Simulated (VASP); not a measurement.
Wanted: the native input for a VASP 6.6.1 run.

* Task: single point
* Functional: r2SCAN
* Potentials or basis: VASP PAW PBE potentials, release 64 (In_d, P)
* Cutoff: 520 eV
* k mesh: 8 × 8 × 8
* Occupations: fermi-dirac, width 0.02 eV
* Spin: non-collinear spin, zero start, spin-orbit coupling
* Starting moments: [[0.0, 0.0, 0.0], [0.0, 0.0, 0.0]] μB
* Dipole correction: no
* Further INCAR settings: ALGO = Normal; EDIFF = 1e-06; NBANDS = 30

The system is InP.

```
In P
1.0
     0.06266    2.95737    2.95737
     2.95737    0.06266    2.95737
     2.95737    2.95737    0.06266
In P
1 1
Direct
  0.00182 0.00182 0.00182
  0.24818 0.24818 0.24818
```

This cell differs from its parent crystal: epitaxial 111 strain -2.0%.

One way to write it, as run:

POSCAR

```
InP
1.0
    0.0626561245      2.9573680066      2.9573680066
    2.9573680066      0.0626561245      2.9573680066
    2.9573680066      2.9573680066      0.0626561245
In P
1 1
Direct
    0.0018189870      0.0018189870      0.0018189870
    0.2481810130      0.2481810130      0.2481810130
```

INCAR.step1

```
SYSTEM = InP
PREC     = Accurate       ! precision mode
ENCUT    = 520            ! plane-wave cutoff, eV
ISMEAR   = -1             ! smearing method
SIGMA    = 0.02           ! smearing width, eV
LREAL    = .FALSE.        ! projectors in reciprocal space
LASPH    = .TRUE.         ! aspherical terms in the spheres
NELM     = 150            ! most SCF steps
MAGMOM   = 0 0 0 0 0 0    ! initial moments
LSORBIT  = .TRUE.         ! spin-orbit coupling
GGA_COMPAT= .FALSE.      
NBANDS   = 30             ! bands
GGA      = PE             ! functional
ALGO     = Normal         ! electronic algorithm
EDIFF    = 1E-4           ! SCF threshold, eV
LWAVE    = .TRUE.         ! write WAVECAR
LCHARG   = .FALSE.        ! write CHGCAR
```

INCAR.step2

```
SYSTEM = InP
PREC     = Accurate       ! precision mode
ENCUT    = 520            ! plane-wave cutoff, eV
EDIFF    = 1E-6           ! SCF threshold, eV
ISMEAR   = -1             ! smearing method
SIGMA    = 0.02           ! smearing width, eV
LREAL    = .FALSE.        ! projectors in reciprocal space
LASPH    = .TRUE.         ! aspherical terms in the spheres
NELM     = 150            ! most SCF steps
ALGO     = Normal         ! electronic algorithm
ISIF     = 2              ! what is computed and relaxed
LWAVE    = .FALSE.        ! write WAVECAR
LCHARG   = .FALSE.        ! write CHGCAR
MAGMOM   = 0 0 0 0 0 0    ! initial moments
LORBIT   = 11             ! projections on sites
LSORBIT  = .TRUE.         ! spin-orbit coupling
GGA_COMPAT= .FALSE.      
LORBMOM  = .TRUE.       
METAGGA  = R2SCAN         ! meta-GGA
LMIXTAU  = .TRUE.       
NBANDS   = 30             ! bands
ISTART   = 1
```

KPOINTS

```
Automatic mesh
0
G
  8 8 8
  0 0 0
```

Potentials or basis: VASP PAW PBE potentials, release 64 (In_d, P).

Launch:

```sh
$ cat potpaw_PBE.64/In_d/POTCAR potpaw_PBE.64/P/POTCAR > POTCAR
$ cp INCAR.step1 INCAR
$ mpirun -np 1 vasp_ncl > vasp.out
$ cp INCAR.step2 INCAR
$ mpirun -np 1 vasp_ncl > vasp.out
```

Results of the run:

```
Pressure                                              : 1.8 GPa
Largest force                                         : 0.003 eV/Å
Net moment                                            : 0.00 μB per cell
Valence electrons inside the program's atomic spheres : In 11.53; P 2.54
```

Caveat: the cell differs from its parent crystal (epitaxial 111 strain -2.0%); the PAW data sets were made with another functional, which shifts forces and pressure a little.

Run time: 19 min on 1 thread of AMD EPYC 9R45 96-Core Processor (Zen 5), on a shared host, peak memory 0.5 GiB.
